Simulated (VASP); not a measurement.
# PC (R3m) in VASP: single point with PBE

Aim: the single point of PC with PBE.

Everything below comes from runs of VASP 6.6.1. Logs are shortened: lines on timing, memory, paths and dates and some standing lists are left out, and cuts for length are marked.

## 1. The cell of the first run

Symmetry: R3m, No. 160, trigonal system. The conventional cell has a = 2.926 Å, b = 2.926 Å, c = 9.598 Å, α = 90.00°, β = 90.00°, γ = 120.00°. P (site symmetry 3m) has 3 C at 1.80 Å within 2.4 Å. C (site symmetry 3m) has 3 P at 1.80 Å within 2.4 Å.

## 2. Single point, PBE

File INCAR:

```
SYSTEM = PC
  PREC = Accurate
  ENCUT = 600
  EDIFF = 1E-6
  ISMEAR = 0
  SIGMA = 0.2
  LREAL = .FALSE.
  LASPH = .TRUE.
  NELM = 120
  ALGO = Normal
  ISIF = 2
  LWAVE = .FALSE.
  LCHARG = .FALSE.
  GGA = PE
  NBANDS = 12
  GGA_COMPAT = .FALSE.
```

File KPOINTS:

```
Automatic mesh
0
G
  7 7 7
  0 0 0
```

File POSCAR:

```
PC
1.0
    1.4632078301      0.8447834328      3.1994521892
   -1.4632078301      0.8447834328      3.1994521892
    0.0000000000     -1.6895668710      3.1994521877
P C
1 1
Direct
    1.0287301863      1.0287301863      1.0287301863
    0.4268711537      0.4268711537      0.4268711537
```

Potentials or basis: VASP PAW PBE potentials, release 64 (P, C).

Started as:

```
> cat potpaw_PBE.64/P/POTCAR potpaw_PBE.64/C/POTCAR > POTCAR
> mpirun -np 1 vasp_std > vasp.out
```

OUTCAR:

```text
SYSTEM = PC
   PREC = Accurate
   ENCUT = 600
   EDIFF = 1E-6
   ISMEAR = 0
   LREAL = .FALSE.
   LASPH = .TRUE.
   NELM = 120
   ISIF = 2
   GGA = PE

 ion  position               nearest neighbor table
   1  0.029  0.029  0.029-   2 1.80   2 1.80   2 1.80
   2  0.427  0.427  0.427-   1 1.80   1 1.80   1 1.80

  LATTYP: Found a trigonal (rhomboedric) cell.
 ALAT       =     3.6181667338
 COS(alpha) =     0.6729118006

  Lattice vectors:

 A1 = (   1.4632078301,   0.8447834328,   3.1994521892)
 A2 = (  -1.4632078301,   0.8447834328,   3.1994521892)
 A3 = (   0.0000000000,  -1.6895668710,   3.1994521877)

Analysis of symmetry for initial positions (statically):
=====================================================================
 Subroutine PRICEL returns:
 Original cell was already a primitive cell.

 Routine SETGRP: Setting up the symmetry group for a
 trigonal (rhombohedral) supercell.

 Subroutine GETGRP returns: Found  6 space group operations
 (whereof  6 operations were pure point group operations)
 out of a pool of 12 trial point group operations.

The static configuration has the point symmetry C_3v.

Analysis of symmetry for dynamics (positions and initial velocities):
=====================================================================
 Subroutine PRICEL returns:
 Original cell was already a primitive cell.

 Routine SETGRP: Setting up the symmetry group for a
 trigonal (rhombohedral) supercell.

 Subroutine GETGRP returns: Found  6 space group operations
 (whereof  6 operations were pure point group operations)
 out of a pool of 12 trial point group operations.

The dynamic configuration has the point symmetry C_3v.

 Subroutine INISYM returns: Found  6 space group operations
 (whereof  6 operations are pure point group operations),
 and found     1 'primitive' translations

----------------------------------------------------------------------------------------

                                     Primitive cell

  volume of cell :      23.7289

  direct lattice vectors                    reciprocal lattice vectors
     1.463207830  0.844783433  3.199452189     0.341714956  0.197289222  0.104184502
    -1.463207830  0.844783433  3.199452189    -0.341714956  0.197289222  0.104184502
     0.000000000 -1.689566871  3.199452188     0.000000000 -0.394578444  0.104184502

  length of vectors
     3.618166734  3.618166734  3.618166734     0.408101163  0.408101163  0.408101163

  position of ions in fractional coordinates (direct lattice)
     0.028730186  0.028730186  0.028730186
     0.426871154  0.426871154  0.426871154

  ion indices of the primitive-cell ions
   primitive index   ion index
                 1           1
                 2           2

----------------------------------------------------------------------------------------

 KPOINTS: Automatic mesh

Automatic generation of k-mesh.
 Grid dimensions read from file:
 generate k-points for:    7    7    7

 Generating k-lattice:

  Cartesian coordinates                     Fractional coordinates (reciprocal lattice)
     0.048816422  0.028184175  0.014883500     0.142857143  0.000000000  0.000000000
    -0.048816422  0.028184175  0.014883500     0.000000000  0.142857143  0.000000000
     0.000000000 -0.056368349  0.014883500     0.000000000  0.000000000  0.142857143

  Length of vectors
     0.058300166  0.058300166  0.058300166

  Shift w.r.t. Gamma in fractional coordinates (k-lattice)
     0.000000000  0.000000000  0.000000000

 Subroutine IBZKPT returns following result:
 ===========================================

 Found     44 irreducible k-points:

 Following reciprocal coordinates:
            Coordinates               Weight
  0.000000  0.000000  0.000000      1.000000
  0.142857  0.000000 -0.000000      6.000000
  0.285714  0.000000  0.000000      6.000000
  0.428571  0.000000 -0.000000      6.000000
  0.142857  0.142857 -0.000000      6.000000
  0.285714  0.142857 -0.000000     12.000000
[... 16 lines left out ...]
  0.285714  0.285714  0.142857      6.000000
  0.428571  0.285714  0.142857     12.000000
 [... further k-points ...]
   k-points           NKPTS =     44   k-points in BZ     NKDIM =     44   number of bands    NBANDS=     12
   number of dos      NEDOS =    301   number of ions     NIONS =      2
   total plane-waves  NPLWV =  27000
   dimension x,y,z NGX =    30 NGY =   30 NGZ =   30
   dimension x,y,z NGXF=    60 NGYF=   60 NGZF=   60
   ions per type =               1   1
   NGX,Y,Z   is equivalent  to a cutoff of  13.78, 13.78, 13.78 a.u.
   NGXF,Y,Z  is equivalent  to a cutoff of  27.57, 27.57, 27.57 a.u.
 SYSTEM =  PC
   PREC   = accura    normal or accurate (medium, high low for compatibility)
   ISTART =      0    job   : 0-new  1-cont  2-samecut
   ICHARG =      2    charge: 1-file 2-atom 10-const
   ISPIN  =      1    spin polarized calculation?
   LNONCOLLINEAR =      F non collinear calculations
   LSORBIT =      F    spin-orbit coupling
   LASPH  =      T    aspherical Exc in radial PAW
   ENCUT  =  600.0 eV  44.10 Ry    6.64 a.u.   7.23  7.23  7.23*2*pi/ulx,y,z
   NELM   =    120;   NELMIN=  2; NELMDL= -5     # of ELM steps
   EDIFF  = 0.1E-05   stopping-criterion for ELM
   LREAL  =      F    real-space projection
   EDIFFG = 0.1E-04   stopping-criterion for IOM
   NSW    =      0    number of steps for IOM
   IBRION =     -1    ionic relax: 0-MD 1-quasi-New 2-CG
   NFREE  =      0    steps in history (QN), initial steepest desc. (CG)
   ISIF   =      2    stress and relaxation
   ISYM   =      2    0-nonsym 1-usesym 2-fastsym
   POTIM  = 0.5000    time-step for ionic-motion
   TEBEG  =    0.0;   TEEND  =   0.0 temperature during run
   PSTRESS=    0.0 pullay stress
   NELECT =       9.0000    total number of electrons
   NUPDOWN=      -1.0000    fix difference up-down
   EMIN   =  10.00;   EMAX   =-10.00  energy-range for DOS
   EFERMI =   0.00;   METHOD = LEGACY
   ISMEAR =     0;   SIGMA  =   0.20  broadening in eV -4-tet -1-fermi 0-gaus
   EFERMI_NEDOS =   21; number of points for ismear=-14 and -15
   IALGO  =     38    algorithm
   IMIX   =      4    mixing-type and parameters
     AMIX     =   0.40;   BMIX     =  1.00
     AMIX_MAG =   1.60;   BMIX_MAG =  1.00
  volume/ion in A,a.u.               =      11.86        80.07
  Fermi-wavevector in a.u.,A,eV,Ry     =   1.185031  2.239383 19.106629  1.404298
  Thomas-Fermi vector in A             =   2.321233
   LORBIT       =      0    0 simple, 1 ext, 2 COOP (PROOUT), +10 PAW based schemes
   GGA     = PE    functional components
   LHFCALC =     F    Hartree Fock is set to
   AEXX    =    0.0000 exact exchange contribution
   IVDW    =     0    specifies the selected vdW correction
   LEPSILON=     F    determine dielectric tensor
   LRPA    =     F    only Hartree local field effects (RPA)
 non-spin polarized calculation
 Gauss-broadening in eV      SIGMA  =   0.20
  energy-cutoff  :      600.00
  volume of cell :       23.73
 maximum number of plane-waves:       807
 NGX is ok and might be reduce to    30
   NGX = 15   NGY = 15   NGZ = 15

 number of electron       9.0000000 magnetization

 Free energy of the ion-electron system (eV)
  ---------------------------------------------------
  ext. energy  EPLUGINS =         0.00000000
  ---------------------------------------------------
  free energy    TOTEN  =       -13.09568830 eV

  energy without entropy =      -13.08197812  energy(sigma->0) =      -13.08883321

 E-fermi :   7.6665     XC(G=0): -10.9338

 val. band max:        7.6185873185   @ k =   0.1429   0.1429  -0.0000
 cond. band min:       7.6919388053   @ k =   0.2857   0.2857   0.0000
 fundamental gap:      0.0733514868
 Fermi energy:         7.6665490545

 k-point     1 :       0.0000    0.0000    0.0000
  band No.  band energies     occupation
      1     -10.4454      2.00000
      2       3.4799      2.00000
      3       4.6370      2.00000
      4       4.6370      2.00000
      5       6.4948      2.00000
      6      12.3801      0.00000
      7      12.3801      0.00000
      8      12.6425      0.00000
      9      19.1443      0.00000
     10      20.1599      0.00000
     11      20.1599      0.00000
     12      22.2056      0.00000

 k-point     2 :       0.1429    0.0000   -0.0000
  band No.  band energies     occupation
      1     -10.0322      2.00000
      2       2.7289      2.00000
      3       3.6129      2.00000
      4       4.1239      2.00000
      5       7.1255      1.99987
      6      11.5492      0.00000
      7      13.3428      0.00000
      8      14.1835      0.00000
      9      16.5303      0.00000
     10      19.1405      0.00000
     11      19.9750      0.00000
     12      23.5407      0.00000

 k-point     3 :       0.2857    0.0000    0.0000
  band No.  band energies     occupation
      1      -8.8184      2.00000
      2      -0.5239      2.00000
      3       3.2432      2.00000
      4       3.9737      2.00000
      5       8.1301      0.00105
      6      10.2206      0.00000
      7      13.6722      0.00000
      8      14.5619      0.00000
      9      16.7195      0.00000
     10      19.2515      0.00000
     11      19.3923      0.00000
     12      25.6502      0.00000

 k-point     4 :       0.4286    0.0000   -0.0000
  band No.  band energies     occupation
      1      -6.9781      2.00000
      2      -3.5746      2.00000
      3       2.6901      2.00000
      4       4.5622      2.00000
      5       8.4855      0.00000
      6       9.1801      0.00000
      7      12.6790      0.00000
      8      14.4944      0.00000
      9      17.6708      0.00000
     10      20.2160      0.00000
     11      22.3406      0.00000
     12      24.4235      0.00000

 k-point     5 :       0.1429    0.1429   -0.0000
  band No.  band energies     occupation
      1      -9.9896      2.00000
      2       2.7387      2.00000
      3       3.1695      2.00000
      4       4.0222      2.00000
      5       7.6186      1.26550
      6      11.3492      0.00000
      7      13.4620      0.00000
      8      14.0951      0.00000
      9      16.4878      0.00000
     10      20.0123      0.00000
     11      20.2537      0.00000
     12      23.2797      0.00000
[... 228 lines left out ...]
      1      -7.0693      2.00000
      2      -3.3208      2.00000
      3       2.5905      2.00000
      4       4.8695      2.00000
      5       7.2450      1.99712
      6       9.2407      0.00000
      7      12.9376      0.00000
      8      15.0190      0.00000
      9      17.4724      0.00000
     10      20.6918      0.00000
     11      22.4415      0.00000
     12      26.2230      0.00000

 k-point    22 :      -0.1429    0.1429    0.1429
  band No.  band energies     occupation
      1      -8.8593      2.00000
      2      -0.3055      2.00000
      3       3.1183      2.00000
      4       4.4768      2.00000
      5       7.1957      1.99913
      6       9.9596      0.00000
      7      13.3167      0.00000
      8      15.0887      0.00000
      9      17.2263      0.00000
     10      19.2690      0.00000
     11      19.7910      0.00000
     12      25.5468      0.00000

 k-point    23 :       0.2857    0.2857    0.1429
  band No.  band energies     occupation
      1      -9.7243      2.00000
      2       1.0173      2.00000
      3       2.9379      2.00000
      4       3.9369      2.00000
      5       9.3828      0.00000
      6      11.2684      0.00000
      7      13.3136      0.00000
      8      13.9967      0.00000
      9      17.5659      0.00000
     10      21.0941      0.00000
     11      21.2965      0.00000
     12      22.8620      0.00000

 k-point    24 :       0.4286    0.2857    0.1429
  band No.  band energies     occupation
      1      -8.8365      2.00000
      2       0.5800      2.00000
      3       1.3884      2.00000
      4       2.7003      2.00000
      5       9.3281      0.00000
      6      11.9145      0.00000
      7      13.0065      0.00000
      8      15.5666      0.00000
      9      17.4538      0.00000
     10      19.8096      0.00000
     11      22.3497      0.00000
     12      24.5039      0.00000

 [... further k-points ...]
[... 5 lines left out ...]
  --------------------------------------------------------------------------------------
  -------------------------------------------------------------------------------------
  Total       -0.1407613     -0.1407613      0.0621822      0.0000000     -0.0000000      0.0000000
  in kB       -9.5041986     -9.5041986      4.1985426      0.0000000     -0.0000000      0.0000000
  external PRESSURE =      -4.9366182 kB  Pullay stress =       0.0000000 kB

 VOLUME and BASIS-vectors are now :
 -----------------------------------------------------------------------------
  energy-cutoff  :      600.00
  volume of cell :       23.73
      direct lattice vectors                 reciprocal lattice vectors
     1.463207830  0.844783433  3.199452189     0.341714956  0.197289222  0.104184502
    -1.463207830  0.844783433  3.199452189    -0.341714956  0.197289222  0.104184502
     0.000000000 -1.689566871  3.199452188     0.000000000 -0.394578444  0.104184502

 POSITION                                       TOTAL-FORCE (eV/Angst)
 -----------------------------------------------------------------------------------
      0.00000     -0.00000      0.27576         0.000000     -0.000000      0.027611
      0.00000     -0.00000      4.09726         0.000000      0.000000     -0.027611
 -----------------------------------------------------------------------------------
    total drift:                               -0.000000      0.000000      0.000327

  FREE ENERGIE OF THE ION-ELECTRON SYSTEM (eV)
  ---------------------------------------------------
  free  energy   TOTEN  =       -13.0956882956 eV

  energy  without entropy=      -13.0819781249  energy(sigma->0) =      -13.08883321
```

Wall time 27 s (1 thread of AMD EPYC 7R43 (Zen 3), shared host); peak memory 0.12 GiB.

What came out:

* Free energy: -13.0957 eV
* Pressure: -0.5 GPa
* Largest force: 0.028 eV/Å

Forces in eV/Å, atoms in the order of the input:
```
P    0.000  0.000  0.028
C    0.000  0.000 -0.028
```

Levels at points of the mesh, in eV from the Fermi level:
```csv
k point,band 1,band 2,band 3,band 4,band 5,band 6,band 7,band 8
"(0.00, 0.00, 0.00)",-18.11,-4.19,-3.03,-3.03,-1.17,4.71,4.71,4.98
```

Caveat: the k points lie up to 0.37 Å⁻¹ apart.
